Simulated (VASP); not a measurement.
Wanted: the native input for a VASP 6.6.1 run.

```yaml
Task: relaxation of cell and atoms
Functional: r2SCAN
Dispersion: rVV10
Potentials_or_basis: VASP PAW PBE potentials, release 64 (Ta_pv, Pt, N)
Cutoff: 600 eV
k_mesh: 4 × 4 × 8
Occupations: fermi-dirac, width 0.03 eV
Spin: no spin polarisation
Dipole_correction: no
Further_INCAR_settings: ALGO = Normal; EDIFF = 1e-06; IBRION = 2; EDIFFG = -0.01; NSW = 100; ISIF = 3
```

The system is Ta2PtN4.

```
Ta Pt N
1.0
     5.23524    0.00000    0.00000
     0.00000    5.23524    0.00000
     0.00000    0.00000    2.73648
Ta Pt N
2 1 4
Direct
  0.50000 0.00000 0.50000
  0.00000 0.50000 0.50000
  0.00000 0.00000 0.00000
  0.26573 0.73427 0.00000
  0.26573 0.26573 0.00000
  0.73427 0.73427 0.00000
  0.73427 0.26573 0.00000
```

These files were run (other wordings do the same):

POSCAR

```
Ta2PtN4
1.0
    5.2352396966      0.0000000000      0.0000000000
    0.0000000000      5.2352396966      0.0000000000
    0.0000000000      0.0000000000      2.7364780730
Ta Pt N
2 1 4
Direct
    0.5000000000      0.0000000000      0.5000000000
    0.0000000000      0.5000000000      0.5000000000
    0.0000000000      0.0000000000      0.0000000000
    0.2657260847      0.7342739153      0.0000000000
    0.2657260847      0.2657260847      0.0000000000
    0.7342739153      0.7342739153      0.0000000000
    0.7342739153      0.2657260847      0.0000000000
```

INCAR.step1

```
SYSTEM = Ta2PtN4
PREC = Accurate ; ENCUT = 600
ISMEAR = -1 ; SIGMA = 0.03
LREAL = .FALSE. ; LASPH = .TRUE.
NELM = 80 ; GGA = PE
ALGO = Normal ; EDIFF = 1E-4
LWAVE = .TRUE. ; LCHARG = .FALSE.
```

INCAR.step2

```
SYSTEM = Ta2PtN4
PREC = Accurate ; ENCUT = 600
EDIFF = 1E-6 ; ISMEAR = -1
SIGMA = 0.03 ; LREAL = .FALSE.
LASPH = .TRUE. ; NELM = 80
ALGO = Normal ; ISIF = 3
LWAVE = .FALSE. ; LCHARG = .FALSE.
METAGGA = R2SCAN ; LMIXTAU = .TRUE.
LUSE_VDW = .TRUE. ; IVDW_NL = 2
BPARAM = 11.95 ; CPARAM = 0.0093
IBRION = 2 ; NSW = 100
EDIFFG = -0.01 ; ISTART = 1
```

KPOINTS

```
regular mesh
0
G
  4 4 8
  0 0 0
```

Potentials or basis: VASP PAW PBE potentials, release 64 (Ta_pv, Pt, N).

Command:

```console
$ cat potpaw_PBE.64/Ta_pv/POTCAR potpaw_PBE.64/Pt/POTCAR potpaw_PBE.64/N/POTCAR > POTCAR
$ cp INCAR.step1 INCAR
$ mpirun -np 1 vasp_std > vasp.out
$ cp INCAR.step2 INCAR
$ mpirun -np 1 vasp_std > vasp.out
```

It gave:

| Property | Result |
| --- | --- |
| Relaxed volume | 10.87 Å³/atom |
| Relaxed cell | a = 5.264 Å, b = 5.264 Å, c = 2.747 Å, α = 90.00°, β = 90.00°, γ = 90.00° |
| Space group after relaxing (to 0.1 Å) | P4/mmm (No. 123) |
| Energy gained by relaxing | 2.1 meV/atom |
| Ionic steps | 7 |
| Pressure after relaxing | 0.1 GPa |
| Largest force after relaxing | 0.005 eV/Å |
| Band gap on the k mesh | zero (bands 26 and 27 overlap by 1.38 eV) |

Caveat: the PAW data sets were made with another functional, which shifts forces and pressure a little; spin-orbit coupling is left out, which moves the levels of the heavy elements.

Run time: 28 min on 1 thread of Intel Xeon 8259CL (shared host), peak memory 0.44 GiB.
